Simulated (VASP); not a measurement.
ZrTi3N4, 8 atoms in the cell. Symmetry: Pm-3m, No. 221, cubic system. Conventional cell: a = 4.356 Å, b = 4.356 Å, c = 4.356 Å, α = 90.00°, β = 90.00°, γ = 90.00°. Within 2.9 Å of Zr (site symmetry m-3m) lie 6 N at 2.18 Å. Ti (site symmetry 4/mmm) has 6 N at 2.18 Å within 2.9 Å. N (site symmetry 4/mmm) has 2 Zr at 2.18 Å and 4 Ti at 2.18 Å within 2.9 Å. Within 2.9 Å of N (site symmetry m-3m) lie 6 Ti at 2.18 Å. 

```yaml
Program: VASP 6.6.1
Task: relaxation of cell and atoms
Functional: PBE
Potentials_or_basis: VASP PAW PBE potentials, release 64 (Zr_sv, Ti_sv, N)
Cutoff: 600 eV
k_mesh: 10 × 10 × 10
Occupations: gaussian, width 0.1 eV
Spin: no spin polarisation
Dipole_correction: no
Further_INCAR_settings: ALGO = Normal; EDIFF = 1e-07; IBRION = 2; EDIFFG = -0.01; NSW = 100; ISIF = 3
```

Potentials or basis: VASP PAW PBE potentials, release 64 (Zr_sv, Ti_sv, N).

Command:

```bash
$ cat potpaw_PBE.64/Zr_sv/POTCAR potpaw_PBE.64/Ti_sv/POTCAR potpaw_PBE.64/N/POTCAR > POTCAR
$ mpirun -np 1 vasp_std > vasp.out
```

Hardware: 1 thread of Intel(R) Xeon(R) Platinum 8488C (Sapphire Rapids), with other jobs on the host.

Q: How long does it take, and how much memory?

A: Wall time 8.8 min on 1 thread of Intel(R) Xeon(R) Platinum 8488C (Sapphire Rapids), with other jobs on the host, peak memory 0.34 GiB. Counts: scf iterations 41, k points 56, ion steps 3.
